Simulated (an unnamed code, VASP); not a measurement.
# GaAs: VASP beside the unnamed code

INCAR

```
PREC = Accurate ; ENCUT = 520
EDIFF = 1E-7 ; ISMEAR = -1
SIGMA = 0.02 ; LREAL = False
LASPH = True ; NELM = 60
ALGO = Normal ; ISIF = 2
LWAVE = False ; LCHARG = True
GGA = PE ; LELF = True
LVHAR = True ; NBANDS = 16
```

KPOINTS

```
Automatic mesh
0
Gamma
  12 12 12
```

Contents of POSCAR:

```
GaAs
1.0
    0.0000000000      2.8268500000      2.8268500000
    2.8268500000      0.0000000000      2.8268500000
    2.8268500000      2.8268500000      0.0000000000
As Ga
1 1
Direct
    0.7676875321      0.7676875321      0.7323124679
    0.0000000000      0.0000000000      0.0000000000
```

Input for the unnamed code:

```yaml
crystal:
  lattice:
    - [0.0, 2.82685, 2.82685]
    - [2.82685, 0.0, 2.82685]
    - [2.82685, 2.82685, 0.0]
  atoms:
    - { symbol: As, position: [0.7676875321, 0.7676875321, 0.7323124679] }
    - { symbol: Ga, position: [0.0, 0.0, 0.0] }
hamiltonian:
  xc: pbe
  pseudopotentials: { kind: paw }
kpoints:
  mp_grid: { grid: [12, 12, 12] }
scf:
  occupations: { method: fermi_dirac, width: 0.02 }
  convergence: { dr2_threshold: 1.0e-09 }
basis:
  ecutwfc: 600
output:
  forces: true
  stress: true
```

Alike in both runs: task single point; functional PBE; k mesh 12 × 12 × 12; occupations fermi-dirac, width 0.02 eV; no spin polarisation.

```csv
,VASP,unnamed code
version,VASP 6.6.1,unnamed code
potentials or method,"VASP PAW PBE potentials, release 64 (As, Ga_d), cutoff 520 eV","scalar-relativistic, plane waves, PAW"
valence electrons in the cell,18,28
```

The unnamed code gave:

```
pressure (GPa)                                                : 3.6
traceless stress, the component that is largest in VASP (GPa) : 2.81
rms of the force components (eV/Å)                            : 0.543
```

Problem. Which values does VASP return?

Solution. Pressure (GPa): 3.8; traceless stress, the component that is largest in VASP (GPa): 2.84; rms of the force components (eV/Å): 0.547.

Atom by atom the forces differ by 0.004 eV/Å (rms over components). VASP's potentials hold 18 valence electrons a cell and the unnamed code's 28, so a difference there can come from the potentials and not from the codes. The unnamed code's warnings: stress scf threshold loose.

Time and hardware:

- unnamed code: 5.8 s of wall time on 2 threads of an AMD EPYC 9R45 (Zen 5), started by `dft run input.yaml --threads 2 --pin off --max-ram 4096MiB --backend cpu --events-out ev --progress --plain --runs-dir out`.

Each time is that of a single run on a shared host, so it is rough. A run may also have computed things that aren't shown. The unnamed code was a development build. These times show the scale of the cost.
